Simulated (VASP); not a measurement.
Here is a VASP 6.6.1 calculation.

The input INCAR:

```
PREC = Accurate
ENCUT = 520
EDIFF = 1E-7
ISMEAR = 0
SIGMA = 0.1
LREAL = False
LASPH = True
NELM = 100
ALGO = Normal
ISIF = 2
LWAVE = False
LCHARG = False
GGA = PE
NBANDS = 34
```

The input KPOINTS:

```
regular mesh
0
Gamma
  8 8 8
```

The input POSCAR:

```
In3PdC
1.0
    5.0969016028      0.0000000000      0.0000000000
    0.0000000000      5.0969016028      0.0000000000
    0.0000000000      0.0000000000      5.0969016028
In Pd C
3 1 1
Direct
    0.5000000000      0.0000000000      0.0000000000
    0.0000000000      0.5000000000      0.0000000000
    0.0000000000      0.0000000000      0.5000000000
    0.0000000000      0.0000000000      0.0000000000
    0.5000000000      0.5000000000      0.5000000000
```

Potentials or basis: VASP PAW PBE potentials, release 64 (In_d, Pd, C).

Launch:

```sh
$ cat potpaw_PBE.64/In_d/POTCAR potpaw_PBE.64/Pd/POTCAR potpaw_PBE.64/C/POTCAR > POTCAR
$ mpirun -np 1 vasp_std > vasp.out
```

(1) Estimate the band gap on the k mesh.

(2) What does it give for the pressure?

Results:

(1) zero (an odd number of electrons rules out a gap without spin polarisation).

(2) 0.0 GPa.

Caveat: spin-orbit coupling is left out, which moves the levels of the heavy elements.

Timing: the PBE single point behind this (5 atoms in its input) took 63 s of wall time on one MPI rank of Intel Xeon 6975P-C (Granite Rapids). The host was shared with other jobs.
